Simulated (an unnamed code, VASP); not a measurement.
## WC in VASP and in the unnamed code

Contents of INCAR:

```
PREC     = Accurate       # precision mode
ENCUT    = 520            # plane-wave cutoff, eV
EDIFF    = 1E-6           # SCF threshold, eV
ISMEAR   = 0              # smearing method
SIGMA    = 0.15           # smearing width, eV
LREAL    = False          # projectors in reciprocal space
LASPH    = True           # aspherical terms in the spheres
NELM     = 100            # most SCF steps
ALGO     = Normal         # electronic algorithm
ISIF     = 2              # what is computed and relaxed
LWAVE    = False          # write WAVECAR
LCHARG   = True           # write CHGCAR
GGA      = PE             # functional
LELF     = True           # ELF
LVHAR    = True         
NBANDS   = 16             # bands
```

File KPOINTS:

```
regular mesh
0
Gamma
  18 18 16
```

POSCAR

```
WC
1.0
    2.9005014360      0.0000000000      0.0000000000
   -1.4502507180      2.5119079273      0.0313988491
    0.0000000000      0.0353625000      2.8290000000
W C
1 1
Direct
    0.0000000000      0.0000000000      0.0000000000
    0.6666666667      0.3333333333      0.5000000000
```

Input for the unnamed code:

```yaml
crystal:
  lattice:
    - [2.900501436, 0.0, 0.0]
    - [-1.450250718, 2.5119079273, 0.0313988491]
    - [0.0, 0.0353625, 2.829]
  atoms:
    - { symbol: W, position: [0.0, 0.0, 0.0] }
    - { symbol: C, position: [0.6666666667, 0.3333333333, 0.5] }
basis:
  ecutwfc: 420
kpoints:
  mp_grid: { grid: [18, 18, 16] }
hamiltonian:
  xc: pbe
scf:
  occupations: { method: gaussian, width: 0.15 }
output:
  forces: true
  stress: true
  eigenvalues: true
```

Change from the starting cell: strain +0.0250 x Voigt [0, 0, 0, 1, 0, 0], atoms carried along.

Alike in both runs: task single point; functional PBE; k mesh 18 × 18 × 16; occupations gaussian, width 0.15 eV; no spin polarisation.

|  | VASP | unnamed code |
| --- | --- | --- |
| version | VASP 6.6.1 | unnamed code |
| potentials or method | VASP PAW PBE potentials, release 64 (W_sv, C) | scalar-relativistic, plane waves, PAW |
| plane-wave cutoff (eV) | 520 | 420 |
| valence electrons in the cell | 18 | 18 |

The unnamed code gave:

- gap on the k mesh at the Fermi level (eV): none
- pressure (GPa): 8.7
- traceless stress, the component that is largest in VASP (GPa): -8.01
- rms of the force components (eV/Å): 0.011

Which values does VASP return?

gap on the k mesh at the Fermi level (eV): none; pressure (GPa): 9.9; traceless stress, the component that is largest in VASP (GPa): -8.05; rms of the force components (eV/Å): 0.011.

Atom by atom the forces differ by 0.000 eV/Å (rms over components). A gap of «none» marks a metal or a gap that the smearing closes.

Neither program's run includes spin-orbit coupling.

Time and hardware:

|  | VASP | unnamed code |
| --- | --- | --- |
| wall time | not given | 11 s |
| run on | 1 core | 1 thread |
| processor | Intel Xeon 6975P-C (Granite Rapids) | AMD EPYC 9R45 (Zen 5) |
| launch command | `mpirun -np 1 vasp_std > vasp.out` | `dft run input.yaml --threads 1 --pin off --max-ram 2560MiB --backend cpu --events-out ev --progress --plain --runs-dir out` |

Each run was timed once on a shared host, so it is rough. A run may also have computed things that aren't shown. The unnamed code was a development build.
